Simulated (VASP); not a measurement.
# PbSe2 (Fm-3m) in VASP: a series of runs

PbSe2 is run at these levels: PBE; tasks: single point.

Everything below comes from runs of VASP 6.6.1. Logs are shortened: lines on timing, memory, paths and dates and some standing lists are left out, and cuts for length are marked.

## (1) The cell of the first run

The structure is cubic, space group Fm-3m (No. 225). The conventional cell has a = 7.073 Å, b = 7.073 Å, c = 7.073 Å, α = 90.00°, β = 90.00°, γ = 90.00°. Pb (site symmetry m-3m) has 8 Se at 3.06 Å within 4.0 Å. Within 4.0 Å of Se (site symmetry -43m) lie 4 Pb at 3.06 Å and 6 Se at 3.54 Å.

## (2) Single point, PBE, collinear spin

The input, INCAR:

```
PREC     = Accurate       # precision mode
ENCUT    = 500            # plane-wave cutoff, eV
EDIFF    = 1E-6           # SCF threshold, eV
ISMEAR   = -1             # smearing method
SIGMA    = 0.02           # smearing width, eV
LREAL    = False          # projectors in reciprocal space
LASPH    = True           # aspherical terms in the spheres
NELM     = 200            # most SCF steps
ALGO     = Normal         # electronic algorithm
ISIF     = 2              # what is computed and relaxed
LWAVE    = False          # write WAVECAR
LCHARG   = False          # write CHGCAR
ISPIN    = 2              # spin polarisation
MAGMOM   = 0.03 0.26 0.26 # initial moments
LORBIT   = 11             # projections on sites
GGA      = PE             # functional
NBANDS   = 24             # bands
GGA_COMPAT= False
```

The input, KPOINTS:

```
Automatic mesh
0
Gamma
  4 4 4
```

The input, POSCAR:

```
PbSe2
1.0
    0.0000000000      3.5363334643      3.5363334643
    3.5363334643      0.0000000000      3.5363334643
    3.5363334643      3.5363334643      0.0000000000
Pb Se
1 2
Direct
    0.0000000000      0.0000000000      0.0000000000
    0.2500000000      0.2500000000      0.2500000000
    0.7500000000      0.7500000000      0.7500000000
```

Potentials or basis: VASP PAW PBE potentials, release 64 (Pb_d, Se).

Command:

```sh
> cat potpaw_PBE.64/Pb_d/POTCAR potpaw_PBE.64/Se/POTCAR > POTCAR
> mpirun -np 1 vasp_std > vasp.out
```

OUTCAR:

```text
PREC = Accurate
   ENCUT = 500
   EDIFF = 1E-6
   ISMEAR = -1
   LREAL = False
   LASPH = True
   NELM = 200
   ISIF = 2
   ISPIN = 2
   LORBIT = 11
   GGA = PE

 ion  position               nearest neighbor table
   1  0.000  0.000  0.000-   3 3.06   3 3.06   3 3.06   2 3.06   3 3.06   2 3.06   2 3.06   2 3.06

   2  0.250  0.250  0.250-   1 3.06   1 3.06   1 3.06   1 3.06
   3  0.750  0.750  0.750-   1 3.06   1 3.06   1 3.06   1 3.06

  LATTYP: Found a face centered cubic cell.
 ALAT       =     7.0726669286

  Lattice vectors:

 A1 = (   0.0000000000,   3.5363334643,   3.5363334643)
 A2 = (   3.5363334643,   0.0000000000,   3.5363334643)
 A3 = (   3.5363334643,   3.5363334643,   0.0000000000)

Analysis of symmetry for initial positions (statically):
=====================================================================
 Subroutine PRICEL returns:
 Original cell was already a primitive cell.

 Routine SETGRP: Setting up the symmetry group for a
 face centered cubic supercell.

 Subroutine GETGRP returns: Found 48 space group operations
 (whereof 48 operations were pure point group operations)
 out of a pool of 48 trial point group operations.

The static configuration has the point symmetry O_h .

Analysis of symmetry for dynamics (positions and initial velocities):
=====================================================================
 Subroutine PRICEL returns:
 Original cell was already a primitive cell.

 Routine SETGRP: Setting up the symmetry group for a
 face centered cubic supercell.

 Subroutine GETGRP returns: Found 48 space group operations
 (whereof 48 operations were pure point group operations)
 out of a pool of 48 trial point group operations.

The dynamic configuration has the point symmetry O_h .

Analysis of structural, dynamic, and magnetic symmetry:
=====================================================================
 Subroutine PRICEL returns:
 Original cell was already a primitive cell.

 Routine SETGRP: Setting up the symmetry group for a
 face centered cubic supercell.

 Subroutine GETGRP returns: Found 48 space group operations
 (whereof 48 operations were pure point group operations)
 out of a pool of 48 trial point group operations.

The overall configuration has the point symmetry O_h .

 Subroutine INISYM returns: Found 48 space group operations
 (whereof 48 operations are pure point group operations),
[... 100 lines left out ...]
     AMIX     =   0.40;   BMIX     =  1.00
     AMIX_MAG =   1.60;   BMIX_MAG =  1.00
  volume/ion in A,a.u.               =      29.48       198.96
  Fermi-wavevector in a.u.,A,eV,Ry     =   1.088519  2.057003 16.121188  1.184874
  Thomas-Fermi vector in A             =   2.224702
   LORBIT       =     11    0 simple, 1 ext, 2 COOP (PROOUT), +10 PAW based schemes
   GGA     = PE    functional components
   LHFCALC =     F    Hartree Fock is set to
   AEXX    =    0.0000 exact exchange contribution
   IVDW    =     0    specifies the selected vdW correction
   LEPSILON=     F    determine dielectric tensor
   LRPA    =     F    only Hartree local field effects (RPA)
 spin polarized calculation
  energy-cutoff  :      500.00
  volume of cell :       88.45
 maximum number of plane-waves:      2272
   NGX = 19   NGY = 19   NGZ = 19

 number of electron      26.0000003 magnetization       0.5934906

 Free energy of the ion-electron system (eV)
  ---------------------------------------------------
  ext. energy  EPLUGINS =         0.00000000
  ---------------------------------------------------
  free energy    TOTEN  =       -10.20470380 eV

  energy without entropy =      -10.20107100  energy(sigma->0) =      -10.20288740

 E-fermi :   3.2240     XC(G=0):  -9.0812

 val. band max:        3.1944420192   @ k =   0.2500   0.2500   0.0000
 cond. band min:       3.2869939631   @ k =  -0.2500   0.2500   0.0000
 fundamental gap:      0.0925519439
 Fermi energy:         3.2239910575

 spin component 1

 k-point     1 :       0.0000    0.0000    0.0000
  band No.  band energies     occupation
      1     -12.9437      1.00000
      2     -12.9437      1.00000
      3     -12.9437      1.00000
      4     -12.9025      1.00000
      5     -12.9025      1.00000
      6     -10.1760      1.00000
[... 205 lines left out ...]
     23      13.5840      0.00000
     24      15.7095      0.00000
 Fermi energy:         3.2239910575

 spin component 2

 k-point     1 :       0.0000    0.0000    0.0000
  band No.  band energies     occupation
      1     -12.9321      1.00000
      2     -12.9321      1.00000
      3     -12.9321      1.00000
      4     -12.8926      1.00000
      5     -12.8926      1.00000
      6      -9.9831      1.00000
[... 205 lines left out ...]
     23      13.7130      0.00000
     24      15.8379      0.00000

------------------------ aborting loop because EDIFF is reached ----------------------------------------

  FORCE on cell =-STRESS in cart. coord.  units (eV):
  Direction    XX          YY          ZZ          XY          YZ          ZX
  --------------------------------------------------------------------------------------
  -------------------------------------------------------------------------------------
  Total        0.6517777      0.6517777      0.6517777      0.0000000      0.0000000      0.0000000
  in kB       11.8064803     11.8064803     11.8064803      0.0000000      0.0000000      0.0000000
  external PRESSURE =      11.8064803 kB  Pullay stress =       0.0000000 kB

 VOLUME and BASIS-vectors are now :
 -----------------------------------------------------------------------------
  energy-cutoff  :      500.00
  volume of cell :       88.45
      direct lattice vectors                 reciprocal lattice vectors
     0.000000000  3.536333464  3.536333464    -0.141389381  0.141389381  0.141389381
     3.536333464  0.000000000  3.536333464     0.141389381 -0.141389381  0.141389381
     3.536333464  3.536333464  0.000000000     0.141389381  0.141389381 -0.141389381

 POSITION                                       TOTAL-FORCE (eV/Angst)
 -----------------------------------------------------------------------------------
      0.00000      0.00000      0.00000        -0.000000      0.000000      0.000000
      1.76817      1.76817      1.76817        -0.000000      0.000000      0.000000
      5.30450      5.30450      5.30450         0.000000     -0.000000     -0.000000
 -----------------------------------------------------------------------------------
    total drift:                               -0.000000      0.000000      0.000000

  FREE ENERGIE OF THE ION-ELECTRON SYSTEM (eV)
  ---------------------------------------------------
  free  energy   TOTEN  =       -10.2047037988 eV

  energy  without entropy=      -10.2010709989  energy(sigma->0) =      -10.20288740

 total charge

# of ion       s       p       d       tot
------------------------------------------
    1        1.447   0.562   9.850  11.859
    2        1.499   2.189   0.018   3.706
    3        1.499   2.189   0.018   3.706
--------------------------------------------------
tot          4.445   4.941   9.885  19.272

 magnetization (x)

# of ion       s       p       d       tot
------------------------------------------
    1        0.028  -0.011   0.003   0.021
    2        0.005   0.178   0.001   0.184
    3        0.005   0.178   0.001   0.184
--------------------------------------------------
tot          0.039   0.346   0.005   0.389
```

stdout:

```text
POSCAR found type information on POSCAR PbSe
 POSCAR found :  2 types and       3 ions
 scaLAPACK will be used
 LDA part: xc-table for (Slater+PW92), standard interpolation
 POSCAR, INCAR and KPOINTS ok, starting setup
 FFT: planning ... GRIDC
 FFT: planning ... GRID_SOFT
 FFT: planning ... GRID
 WAVECAR not read
 entering main loop
```

It took 31 s on 1 thread of Intel Xeon 8481C, shared host; peak memory 0.24 GiB.

What came out:

```
Free energy                                           : -10.2047 eV
Pressure                                              : 1.2 GPa
Net moment                                            : 0.59 μB per cell
Site moments                                          : Pb +0.02; Se +0.18 μB
Valence electrons inside the program's atomic spheres : Pb 11.86; Se 3.71
```

Levels at points of the mesh, in eV from the Fermi level:
Spin up:
| k point | band 9 | band 10 | band 11 | band 12 | band 13 | band 14 | band 15 | band 16 | band 17 | band 18 |
| --- | --- | --- | --- | --- | --- | --- | --- | --- | --- | --- |
| (0.00, 0.00, 0.00) | -2.20 | -2.20 | -2.20 | -1.01 | -1.01 | -1.01 | 2.49 | 2.49 | 2.49 | 6.58 |
| (0.50, 0.00, 0.00) | -2.53 | -2.53 | -2.44 | -1.50 | -1.50 | 0.49 | 4.37 | 4.37 | 5.52 | 7.04 |
| (0.50, 0.50, 0.00) | -3.83 | -3.83 | -1.32 | 0.31 | 0.31 | 0.62 | 2.90 | 5.62 | 5.62 | 6.50 |
Spin down:
| k point | band 10 | band 11 | band 12 | band 13 | band 14 | band 15 | band 16 | band 17 |
| --- | --- | --- | --- | --- | --- | --- | --- | --- |
| (0.00, 0.00, 0.00) | -1.99 | -1.99 | -0.84 | -0.84 | -0.84 | 2.59 | 2.59 | 2.59 |
| (0.50, 0.00, 0.00) | -2.36 | -2.27 | -1.29 | -1.29 | 0.70 | 4.46 | 4.46 | 5.61 |
| (0.50, 0.50, 0.00) | -3.67 | -1.16 | 0.55 | 0.55 | 0.86 | 2.93 | 5.70 | 5.70 |

Caveat: the k points lie up to 0.38 Å⁻¹ apart; a moment this small can come from the mesh or the smearing; the structure was generated, so it needn't be the stable form of PbSe2; spin-orbit coupling is left out, which moves the levels of the heavy elements.

## (3) Single point, PBE

The input, INCAR:

```
SYSTEM = PbSe2
  PREC = Accurate
  ENCUT = 500
  EDIFF = 1E-6
  ISMEAR = -1
  SIGMA = 0.02
  LREAL = .False.
  LASPH = .True.
  NELM = 120
  ALGO = Normal
  ISIF = 2
  LWAVE = .False.
  LCHARG = .False.
  GGA = PE
  NBANDS = 20
  GGA_COMPAT = .False.
```

The input, KPOINTS:

```
regular mesh
0
Gamma
  4 4 4
  0 0 0
```

POSCAR is that of step 2.

Potentials or basis: VASP PAW PBE potentials, release 64 (Pb_d, Se).

Command:

```sh
> cat potpaw_PBE.64/Pb_d/POTCAR potpaw_PBE.64/Se/POTCAR > POTCAR
> mpirun -np 1 vasp_std > vasp.out
```

OUTCAR:

```text
SYSTEM = PbSe2
   PREC = Accurate
   ENCUT = 500
   EDIFF = 1E-6
   ISMEAR = -1
   LREAL = .False.
   LASPH = .True.
   NELM = 120
   ISIF = 2
   GGA = PE

 ion  position               nearest neighbor table
   1  0.000  0.000  0.000-   3 3.06   3 3.06   3 3.06   2 3.06   3 3.06   2 3.06   2 3.06   2 3.06

   2  0.250  0.250  0.250-   1 3.06   1 3.06   1 3.06   1 3.06
   3  0.750  0.750  0.750-   1 3.06   1 3.06   1 3.06   1 3.06

  LATTYP: Found a face centered cubic cell.
 ALAT       =     7.0726669286

  Lattice vectors:

 A1 = (   0.0000000000,   3.5363334643,   3.5363334643)
 A2 = (   3.5363334643,   0.0000000000,   3.5363334643)
 A3 = (   3.5363334643,   3.5363334643,   0.0000000000)

Analysis of symmetry for initial positions (statically):
=====================================================================
 Subroutine PRICEL returns:
 Original cell was already a primitive cell.

 Routine SETGRP: Setting up the symmetry group for a
 face centered cubic supercell.

[... 146 lines left out ...]
  free energy    TOTEN  =       -10.19071272 eV

  energy without entropy =      -10.17565061  energy(sigma->0) =      -10.18318167

 E-fermi :   3.1964     XC(G=0):  -9.0830

 val. band max:        3.1840297261   @ k =  -0.2500   0.2500   0.0000
 cond. band min:       3.2057187057   @ k =   0.5000   0.2500   0.0000
 fundamental gap:      0.0216889796
 Fermi energy:         3.1963814255

 k-point     1 :       0.0000    0.0000    0.0000
  band No.  band energies     occupation
      1     -12.9220      2.00000
      2     -12.9220      2.00000
      3     -12.9220      2.00000
      4     -12.8812      2.00000
      5     -12.8812      2.00000
      6     -10.0854      2.00000
[... 173 lines left out ...]
     19      12.3851      0.00000
     20      12.3851      0.00000

------------------------ aborting loop because EDIFF is reached ----------------------------------------

  FORCE on cell =-STRESS in cart. coord.  units (eV):
  Direction    XX          YY          ZZ          XY          YZ          ZX
  --------------------------------------------------------------------------------------
  -------------------------------------------------------------------------------------
  Total        0.7040598      0.7040598      0.7040598      0.0000000      0.0000000     -0.0000000
  in kB       12.7535334     12.7535334     12.7535334      0.0000000      0.0000000     -0.0000000
  external PRESSURE =      12.7535334 kB  Pullay stress =       0.0000000 kB

 VOLUME and BASIS-vectors are now :
 -----------------------------------------------------------------------------
  energy-cutoff  :      500.00
  volume of cell :       88.45
      direct lattice vectors                 reciprocal lattice vectors
     0.000000000  3.536333464  3.536333464    -0.141389381  0.141389381  0.141389381
     3.536333464  0.000000000  3.536333464     0.141389381 -0.141389381  0.141389381
     3.536333464  3.536333464  0.000000000     0.141389381  0.141389381 -0.141389381

 POSITION                                       TOTAL-FORCE (eV/Angst)
 -----------------------------------------------------------------------------------
      0.00000      0.00000      0.00000        -0.000000     -0.000000     -0.000000
      1.76817      1.76817      1.76817         0.000000      0.000000     -0.000000
      5.30450      5.30450      5.30450        -0.000000     -0.000000      0.000000
 -----------------------------------------------------------------------------------
    total drift:                               -0.000000      0.000000      0.000000

  FREE ENERGIE OF THE ION-ELECTRON SYSTEM (eV)
  ---------------------------------------------------
  free  energy   TOTEN  =       -10.1907127176 eV

  energy  without entropy=      -10.1756506126  energy(sigma->0) =      -10.18318167
```

OSZICAR:

```text
N       E                     dE             d eps       ncg     rms          rms(c)
DAV:   1     0.209354112959E+03    0.20935E+03   -0.11385E+04   320   0.120E+03
DAV:   2     0.104883851535E+02   -0.19887E+03   -0.19272E+03   336   0.312E+02
DAV:   3    -0.944496869886E+01   -0.19933E+02   -0.19532E+02   424   0.106E+02
DAV:   4    -0.102794998394E+02   -0.83453E+00   -0.82230E+00   348   0.209E+01
DAV:   5    -0.103080371978E+02   -0.28537E-01   -0.28516E-01   428   0.432E+00    0.279E+00
DAV:   6    -0.101861546343E+02    0.12188E+00   -0.32714E-01   432   0.486E+00    0.166E+00
DAV:   7    -0.101878844511E+02   -0.17298E-02   -0.57352E-02   356   0.128E+00    0.745E-01
DAV:   8    -0.101905727997E+02   -0.26883E-02   -0.83550E-03   348   0.112E+00    0.772E-02
DAV:   9    -0.101905677344E+02    0.50654E-05   -0.12558E-03   364   0.437E-01    0.442E-02
DAV:  10    -0.101906823326E+02   -0.11460E-03   -0.17627E-04   336   0.759E-02    0.149E-02
DAV:  11    -0.101907106709E+02   -0.28338E-04   -0.59612E-05   344   0.699E-02    0.568E-03
DAV:  12    -0.101907121614E+02   -0.14905E-05   -0.55644E-06   348   0.142E-02    0.218E-03
DAV:  13    -0.101907127176E+02   -0.55618E-06   -0.79630E-07   264   0.582E-03
   1 F= -.10190713E+02 E0= -.10183182E+02  d E =-.150621E-01
```

Run time: 12 s. Hardware: 1 thread of Intel Xeon 8481C, shared host; peak memory 0.2 GiB.

Results:

```
Free energy            : -10.1907 eV
Pressure               : 1.3 GPa
Band gap on the k mesh : zero (bands 13 and 14 overlap by 1.47 eV)
```

Levels at points of the mesh, in eV from the Fermi level:
```csv
k point,band 10,band 11,band 12,band 13,band 14,band 15,band 16,band 17
"(0.00, 0.00, 0.00)",-2.07,-2.07,-0.90,-0.90,-0.90,2.57,2.57,2.57
"(0.50, 0.00, 0.00)",-2.42,-2.33,-1.38,-1.38,0.61,4.44,4.44,5.59
"(0.50, 0.50, 0.00)",-3.72,-1.22,0.45,0.45,0.76,2.94,5.69,5.69
```

Caveat: the k points lie up to 0.38 Å⁻¹ apart, too coarse for converged energies and pressures of a metal; the structure was generated, so it needn't be the stable form of PbSe2; spin-orbit coupling is left out, which moves the levels of the heavy elements.

The gap in the log of VASP goes by the Fermi energy; the results here count the filled bands.